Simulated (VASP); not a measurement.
Set up this calculation in VASP 6.6.1, as the native input.

```yaml
Task: relaxation of cell and atoms
Functional: B3LYP
Potentials_or_basis: VASP PAW PBE potentials, release 64 (W_sv)
Cutoff: 600 eV
k_mesh: 6 × 6 × 6
Occupations: fermi-dirac, width 0.05 eV
Spin: no spin polarisation
Dipole_correction: no
Grid_for_exact_exchange_PRECFOCK: Normal
Further_INCAR_settings: ALGO = Normal; EDIFF = 1e-07; IBRION = 2; EDIFFG = -0.01; NSW = 60; ISIF = 3
Share_of_exact_exchange: 0.2
```

W:

```xyz
1
Lattice="0.0000 2.0300 2.0300 2.0300 0.0000 2.0300 2.0300 2.0300 0.0000" Properties=species:S:1:pos:R:3 pbc="T T T"
W     0.0000    0.0000    0.0000
```

This isn't the form of W at room conditions, which is bcc.

These files were run (other wordings do the same):

POSCAR

```
W
1.0
    0.0000000000      2.0300000000      2.0300000000
    2.0300000000      0.0000000000      2.0300000000
    2.0300000000      2.0300000000      0.0000000000
W
1
Direct
    0.0000000000      0.0000000000      0.0000000000
```

INCAR.step1

```
PREC = Accurate
ENCUT = 600
EDIFF = 1E-5
ISMEAR = -1
SIGMA = 0.05
LREAL = F
LASPH = T
NELM = 100
ALGO = Normal
LWAVE = T
LCHARG = F
GGA = PE
NBANDS = 13
```

INCAR.step2

```
PREC = Accurate
ENCUT = 600
EDIFF = 1E-7
ISMEAR = -1
SIGMA = 0.05
LREAL = F
LASPH = T
NELM = 100
ALGO = Normal
ISIF = 3
LWAVE = F
LCHARG = F
GGA = B3
LHFCALC = T
AEXX = 0.2
AGGAX = 0.72
AGGAC = 0.81
ALDAC = 0.19
PRECFOCK = Normal
IBRION = 2
NSW = 60
EDIFFG = -0.01
ISTART = 1
```

KPOINTS

```
regular mesh
0
Gamma
  6 6 6
```

Potentials or basis: VASP PAW PBE potentials, release 64 (W_sv).

Launch:

```bash
$ cat potpaw_PBE.64/W_sv/POTCAR > POTCAR
$ cp INCAR.step1 INCAR
$ mpirun -np 1 vasp_std > vasp.out
$ cp INCAR.step2 INCAR
$ mpirun -np 1 vasp_std > vasp.out
```

Results of the run:

```json
{
  "Relaxed volume": "16.78 Å³/atom",
  "Relaxed cell": "a = 2.873 Å, b = 2.873 Å, c = 2.873 Å, α = 60.00°, β = 60.00°, γ = 60.00°",
  "Space group after relaxing (to 0.1 Å)": "Fm-3m (No. 225)",
  "Energy gained by relaxing": "0.1 meV/atom",
  "Ionic steps": "3",
  "Pressure after relaxing": "0.0 GPa",
  "Band gap on the k mesh": "zero (bands 7 and 8 overlap by 4.33 eV)"
}
```

Caveat: the k points lie up to 0.45 Å⁻¹ apart in the final cell, too coarse for converged energies and pressures of a metal; the PAW data sets were made with another functional, which shifts forces and pressure a little; spin-orbit coupling is left out, which moves the levels of the heavy elements.

Wall time 40 min on 1 thread of Intel(R) Xeon(R) Platinum 8488C (Sapphire Rapids) (shared host), peak memory 0.16 GiB.
